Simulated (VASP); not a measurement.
# P (Cmce) in VASP: single point with PBEsol

Aim: the single point of P with PBEsol.

All numbers are computed with VASP 6.6.1; they aren't measurements. Logs are shortened: lines on timing, memory, paths and dates and some standing lists are left out, and cuts for length are marked.

**1. The cell of the first run**

The structure is orthorhombic, space group Cmce (No. 64). The conventional cell has a = 3.417 Å, b = 10.599 Å, c = 4.323 Å, α = 90.00°, β = 90.00°, γ = 90.00°. Within 3.0 Å of P (site symmetry m) lie 3 P at 2.29 to 2.32 Å.

**2. Single point, PBEsol (strain +0.030 along x and y, +0.030 along z)**

Input file INCAR:

```
PREC = Accurate
ENCUT = 520
EDIFF = 1E-6
ISMEAR = 0
SIGMA = 0.15
LREAL = F
LASPH = T
NELM = 100
ALGO = Normal
ISIF = 2
LWAVE = F
LCHARG = F
GGA = PS
NBANDS = 18
```

Input file KPOINTS:

```
regular mesh
0
Gamma
  16 16 12
```

Input file POSCAR:

```
P
1.0
    1.7084682882     -5.2997166776      0.0000000000
    1.7084682882      5.2997166776      0.0000000000
    0.0000000000      0.0000000000      4.3230877211
P
4
Direct
    0.1052825112      0.8947174888      0.9271259313
    0.6052825112      0.3947174888      0.5728740687
    0.8947174888      0.1052825112      0.0728740687
    0.3947174888      0.6052825112      0.4271259313
```

Potentials or basis: VASP PAW PBE potentials, release 64 (P).

Command:

```sh
cat potpaw_PBE.64/P/POTCAR > POTCAR
mpirun -np 1 vasp_std > vasp.out
```

OUTCAR:

```text
PREC = Accurate
   ENCUT = 520
   EDIFF = 1E-6
   ISMEAR = 0
   LREAL = F
   LASPH = T
   NELM = 100
   ISIF = 2
   GGA = PS

 ion  position               nearest neighbor table
   1  0.105  0.895  0.927-   2 2.29   2 2.29   3 2.32
   2  0.605  0.395  0.573-   1 2.29   1 2.29   4 2.32
   3  0.895  0.105  0.073-   4 2.29   4 2.29   1 2.32
   4  0.395  0.605  0.427-   3 2.29   3 2.29   2 2.32

  LATTYP: Found a base centered orthorhombic cell.
 ALAT       =     3.4169365764
 B/A-ratio  =     3.1020281232
 C/A-ratio  =     1.2651940194

  Lattice vectors:

 A1 = (   1.7084682882,  -5.2997166776,   0.0000000000)
 A2 = (   1.7084682882,   5.2997166776,   0.0000000000)
 A3 = (   0.0000000000,   0.0000000000,   4.3230877211)

Analysis of symmetry for initial positions (statically):
=====================================================================
 Subroutine PRICEL returns:
 Original cell was already a primitive cell.

 Routine SETGRP: Setting up the symmetry group for a
 base centered orthorhombic supercell.

 Subroutine GETGRP returns: Found  8 space group operations
 (whereof  4 operations were pure point group operations)
 out of a pool of  8 trial point group operations.

The static configuration has the point symmetry C_2h.
 The point group associated with its full space group is D_2h.

Analysis of symmetry for dynamics (positions and initial velocities):
=====================================================================
 Subroutine PRICEL returns:
 Original cell was already a primitive cell.

 Routine SETGRP: Setting up the symmetry group for a
 base centered orthorhombic supercell.

 Subroutine GETGRP returns: Found  8 space group operations
 (whereof  4 operations were pure point group operations)
 out of a pool of  8 trial point group operations.

The dynamic configuration has the point symmetry C_2h.
 The point group associated with its full space group is D_2h.

 Subroutine INISYM returns: Found  8 space group operations
 (whereof  4 operations are pure point group operations),
 and found     1 'primitive' translations

----------------------------------------------------------------------------------------

                                     Primitive cell

  volume of cell :      78.2859

  direct lattice vectors                    reciprocal lattice vectors
     1.708468288 -5.299716678  0.000000000     0.292659807 -0.094344666  0.000000000
     1.708468288  5.299716678  0.000000000     0.292659807  0.094344666  0.000000000
     0.000000000  0.000000000  4.323087721     0.000000000  0.000000000  0.231316148

  length of vectors
     5.568290649  5.568290649  4.323087721     0.307490941  0.307490941  0.231316148

  position of ions in fractional coordinates (direct lattice)
     0.105282511  0.894717489  0.927125931
     0.605282511  0.394717489  0.572874069
     0.894717489  0.105282511  0.072874069
     0.394717489  0.605282511  0.427125931

  ion indices of the primitive-cell ions
   primitive index   ion index
                 1           1
                 2           2
                 3           3
                 4           4

----------------------------------------------------------------------------------------

 KPOINTS: regular mesh

Automatic generation of k-mesh.
 Grid dimensions read from file:
 generate k-points for:   16   16   12

 Generating k-lattice:

  Cartesian coordinates                     Fractional coordinates (reciprocal lattice)
     0.018291238 -0.005896542  0.000000000     0.062500000  0.000000000  0.000000000
     0.018291238  0.005896542  0.000000000     0.000000000  0.062500000  0.000000000
     0.000000000  0.000000000  0.019276346     0.000000000  0.000000000  0.083333333

  Length of vectors
     0.019218184  0.019218184  0.019276346

  Shift w.r.t. Gamma in fractional coordinates (k-lattice)
     0.000000000  0.000000000  0.000000000

 Subroutine IBZKPT returns following result:
 ===========================================

 Found    511 irreducible k-points:

 Following reciprocal coordinates:
            Coordinates               Weight
  0.000000  0.000000  0.000000      1.000000
  0.062500  0.000000  0.000000      4.000000
  0.125000  0.000000  0.000000      4.000000
  0.187500  0.000000  0.000000      4.000000
  0.250000  0.000000  0.000000      4.000000
  0.312500  0.000000  0.000000      4.000000
[... 16 lines left out ...]
 -0.125000  0.062500  0.000000      4.000000
 -0.062500  0.062500  0.000000      2.000000
 [... further k-points ...]
   k-points           NKPTS =    511   k-points in BZ     NKDIM =    511   number of bands    NBANDS=     18
   number of dos      NEDOS =    301   number of ions     NIONS =      4
   total plane-waves  NPLWV =  56448
   dimension x,y,z NGX =    42 NGY =   42 NGZ =   32
   dimension x,y,z NGXF=    84 NGYF=   84 NGZF=   64
   ions per type =               4
   NGX,Y,Z   is equivalent  to a cutoff of  12.54, 12.54, 12.31 a.u.
   NGXF,Y,Z  is equivalent  to a cutoff of  25.08, 25.08, 24.61 a.u.
 SYSTEM =  unknown system
   PREC   = accura    normal or accurate (medium, high low for compatibility)
   ISTART =      0    job   : 0-new  1-cont  2-samecut
   ICHARG =      2    charge: 1-file 2-atom 10-const
   ISPIN  =      1    spin polarized calculation?
   LNONCOLLINEAR =      F non collinear calculations
   LSORBIT =      F    spin-orbit coupling
   LASPH  =      T    aspherical Exc in radial PAW
   ENCUT  =  520.0 eV  38.22 Ry    6.18 a.u.  10.35 10.35  8.04*2*pi/ulx,y,z
   NELM   =    100;   NELMIN=  2; NELMDL= -5     # of ELM steps
   EDIFF  = 0.1E-05   stopping-criterion for ELM
   LREAL  =      F    real-space projection
[... 7 lines left out ...]
   TEBEG  =    0.0;   TEEND  =   0.0 temperature during run
   PSTRESS=    0.0 pullay stress
   NELECT =      20.0000    total number of electrons
   NUPDOWN=      -1.0000    fix difference up-down
   EMIN   =  10.00;   EMAX   =-10.00  energy-range for DOS
   EFERMI =   0.00;   METHOD = LEGACY
   ISMEAR =     0;   SIGMA  =   0.15  broadening in eV -4-tet -1-fermi 0-gaus
   EFERMI_NEDOS =   21; number of points for ismear=-14 and -15
   IALGO  =     38    algorithm
   IMIX   =      4    mixing-type and parameters
     AMIX     =   0.40;   BMIX     =  1.00
     AMIX_MAG =   1.60;   BMIX_MAG =  1.00
  volume/ion in A,a.u.               =      19.57       132.07
  Fermi-wavevector in a.u.,A,eV,Ry     =   1.038780  1.963010 14.681558  1.079064
  Thomas-Fermi vector in A             =   2.173280
   LORBIT       =      0    0 simple, 1 ext, 2 COOP (PROOUT), +10 PAW based schemes
   GGA     = PS    functional components
   LHFCALC =     F    Hartree Fock is set to
   AEXX    =    0.0000 exact exchange contribution
   IVDW    =     0    specifies the selected vdW correction
   LEPSILON=     F    determine dielectric tensor
   LRPA    =     F    only Hartree local field effects (RPA)
 non-spin polarized calculation
 Gauss-broadening in eV      SIGMA  =   0.15
  energy-cutoff  :      520.00
  volume of cell :       78.29
 maximum number of plane-waves:      2142
 NGX is ok and might be reduce to    42

 number of electron      20.0000002 magnetization

 Free energy of the ion-electron system (eV)
  ---------------------------------------------------
  ext. energy  EPLUGINS =         0.00000000
  ---------------------------------------------------
  free energy    TOTEN  =       -22.90234314 eV

  energy without entropy =      -22.90118724  energy(sigma->0) =      -22.90176519

 E-fermi :   6.1356     XC(G=0):  -9.9429

 val. band max:        6.0756981469   @ k =   0.4375   0.4375   0.0000
 cond. band min:       6.1735334820   @ k =  -0.3750   0.3750   0.0000
 fundamental gap:      0.0978353351
 Fermi energy:         6.1355918488

 k-point     1 :       0.0000    0.0000    0.0000
  band No.  band energies     occupation
      1      -9.0359      2.00000
      2      -6.0772      2.00000
      3      -2.8633      2.00000
      4      -0.5140      2.00000
      5       1.4312      2.00000
      6       1.4861      2.00000
[... 10 lines left out ...]
     17      13.1857      0.00000
     18      13.4491      0.00000

 k-point     2 :       0.0625    0.0000    0.0000
  band No.  band energies     occupation
      1      -8.9901      2.00000
      2      -6.0393      2.00000
      3      -2.9015      2.00000
      4      -0.4667      2.00000
      5       1.2746      2.00000
      6       1.5273      2.00000
[... 10 lines left out ...]
     17      12.8360      0.00000
     18      13.0908      0.00000

 k-point     3 :       0.1250    0.0000    0.0000
  band No.  band energies     occupation
      1      -8.8529      2.00000
      2      -5.9256      2.00000
      3      -3.0323      2.00000
      4      -0.3262      2.00000
      5       0.8082      2.00000
      6       1.6488      2.00000
[... 10 lines left out ...]
     17      11.8023      0.00000
     18      12.9839      0.00000

 k-point     4 :       0.1875    0.0000    0.0000
  band No.  band energies     occupation
      1      -8.6255      2.00000
      2      -5.7356      2.00000
      3      -3.2952      2.00000
      4      -0.0966      2.00000
      5       0.1127      2.00000
      6       1.2938      2.00000
[... 375 lines left out ...]
      4      -0.2289      2.00000
      5       0.7675      2.00000
      6       1.6834      2.00000
[... 10 lines left out ...]
     17      11.8545      0.00000
     18      12.3527      0.00000

 k-point    23 :      -0.1250    0.0625    0.0000
  band No.  band energies     occupation
      1      -8.9721      2.00000
      2      -6.0916      2.00000
      3      -2.8923      2.00000
      4      -0.3999      2.00000
      5       1.2195      2.00000
      6       1.5549      2.00000
[... 10 lines left out ...]
     17      12.4580      0.00000
     18      12.8540      0.00000

 k-point    24 :      -0.0625    0.0625    0.0000
  band No.  band energies     occupation
      1      -9.0268      2.00000
      2      -6.1039      2.00000
      3      -2.8582      2.00000
      4      -0.4799      2.00000
      5       1.3972      2.00000
      6       1.5011      2.00000
[... 10 lines left out ...]
     17      12.6762      0.00000
     18      13.6897      0.00000

 [... further k-points ...]
[... 5 lines left out ...]
  --------------------------------------------------------------------------------------
  -------------------------------------------------------------------------------------
  Total       -3.7086169     -2.9943699     -2.9260969      0.0000000     -0.0000000      0.0000000
  in kB      -75.8995038    -61.2819278    -59.8846704      0.0000000     -0.0000000      0.0000000
  external PRESSURE =     -65.6887007 kB  Pullay stress =       0.0000000 kB

 VOLUME and BASIS-vectors are now :
 -----------------------------------------------------------------------------
  energy-cutoff  :      520.00
  volume of cell :       78.29
      direct lattice vectors                 reciprocal lattice vectors
     1.708468288 -5.299716678  0.000000000     0.292659807 -0.094344666  0.000000000
     1.708468288  5.299716678  0.000000000     0.292659807  0.094344666  0.000000000
     0.000000000  0.000000000  4.323087721     0.000000000  0.000000000  0.231316148

 POSITION                                       TOTAL-FORCE (eV/Angst)
 -----------------------------------------------------------------------------------
      1.70847      4.18378      4.00805         0.000000      0.543311     -0.453505
      1.70847     -1.11593      2.47658         0.000000      0.543311      0.453505
      1.70847     -4.18378      0.31504         0.000000     -0.543311      0.453505
      1.70847      1.11593      1.84650         0.000000     -0.543311     -0.453505
 -----------------------------------------------------------------------------------
    total drift:                                0.000000     -0.000000      0.000000

  FREE ENERGIE OF THE ION-ELECTRON SYSTEM (eV)
  ---------------------------------------------------
  free  energy   TOTEN  =       -22.9023431419 eV

  energy  without entropy=      -22.9011872436  energy(sigma->0) =      -22.90176519
```

Run time: 9.4 min. Hardware: 1 thread of Intel Xeon Platinum 8488C (Sapphire Rapids), shared host; peak memory 0.59 GiB.

What came out:

* Free energy: -22.9023 eV
* Pressure: -6.6 GPa
* Largest force: 0.708 eV/Å
* Band gap on the k mesh: zero (bands 10 and 11 overlap by 0.14 eV)

Forces in eV/Å, atoms in the order of the input:
```
P    0.000  0.543 -0.454
P    0.000  0.543  0.454
P    0.000 -0.543  0.454
P    0.000 -0.543 -0.454
```

Stress tensor (GPa, compression positive):
```
-7.59  0.00  0.00
 0.00 -6.13  0.00
 0.00  0.00 -5.99
```

Levels at points of the mesh, in eV from the Fermi level:
```tsv
k point	band 6	band 7	band 8	band 9	band 10	band 11	band 12	band 13	band 14	band 15
(0.00, 0.00, 0.00)	-4.65	-3.75	-2.64	-2.43	-1.22	1.03	1.26	1.87	3.12	4.98
(0.50, 0.00, 0.00)	-4.67	-2.99	-2.99	-2.54	-2.54	0.84	0.84	1.06	1.06	3.10
(0.50, 0.50, 0.00)	-5.22	-3.99	-2.04	-1.68	-0.29	0.25	0.87	2.18	2.88	5.18
(0.00, 0.00, 0.50)	-4.66	-2.85	-2.85	-0.93	-0.93	1.22	1.22	2.22	2.22	4.79
(0.50, 0.00, 0.50)	-5.52	-5.27	-5.27	-1.96	-1.96	1.65	1.65	4.28	4.28	5.87
(0.50, 0.50, 0.50)	-2.92	-2.33	-2.33	-1.34	-1.34	1.29	1.29	2.29	2.29	2.66
```

Caveat: the cell differs from its parent crystal (strain +0.030 along x and y, +0.030 along z); the cell stands under tension; the PAW data sets were made with another functional, which shifts forces and pressure a little.

The gap in the log of VASP goes by the Fermi energy; the results here count the filled bands.